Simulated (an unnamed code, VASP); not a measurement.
Bi3Pt: VASP beside the unnamed code

```xyz
4
Lattice="4.7358 0.0000 0.0000 0.0000 4.7358 0.0000 0.0000 0.0000 4.7358" Properties=species:S:1:pos:R:3 pbc="T T T"
Bi    0.0000    2.3679    2.3679
Bi    2.3679    0.0000    2.3679
Bi    2.3679    2.3679    0.0000
Pt    0.0000    0.0000    0.0000
```

Change from the starting cell: species swapped into the VIr3 type (Pm-3m, No. 221).

Alike in both runs: functional PBE; k mesh 10 × 10 × 10; occupations gaussian, width 0.1 eV; no spin polarisation.

The unnamed code relaxed the structure, and its values are those at the end. VASP's run is a single point on that final structure, the one shown.

|  | VASP | unnamed code |
| --- | --- | --- |
| version | VASP 6.6.1 | unnamed code |
| potentials or method | VASP PAW PBE potentials, release 64 (Bi_d, Pt) | scalar-relativistic, plane waves, PAW |
| plane-wave cutoff (eV) | 520 | 420 |
| valence electrons in the cell | 55 | 63 |

```tsv
	VASP	unnamed code	unnamed code less VASP
gap on the k mesh at the Fermi level (eV)	none	none	-
pressure (GPa)	-0.1	0.0	+0.08
```

A gap of «none» marks a metal or a gap that the smearing closes. VASP's potentials hold 55 valence electrons a cell and the unnamed code's 63, so a difference there can come from the potentials and not from the codes.

Neither program's run includes spin-orbit coupling.

How long it took:

|  | VASP | unnamed code |
| --- | --- | --- |
| wall time | not given | 52 s |
| run on | 1 core | 1 thread |
| processor | Intel Xeon 6975P-C (Granite Rapids) | Arm Neoverse V2 |
| launch command | `mpirun -np 1 vasp_std > vasp.out` | `dft run input.yaml --threads 1 --pin off --max-ram 2048MiB --backend cpu --events-out ev --progress --plain --runs-dir out` |

Each time is that of a single run on a shared host, so it is rough. The unnamed code's time covers its whole relaxation, of 4 steps. The unnamed code was a development build. These times show the scale of the cost.
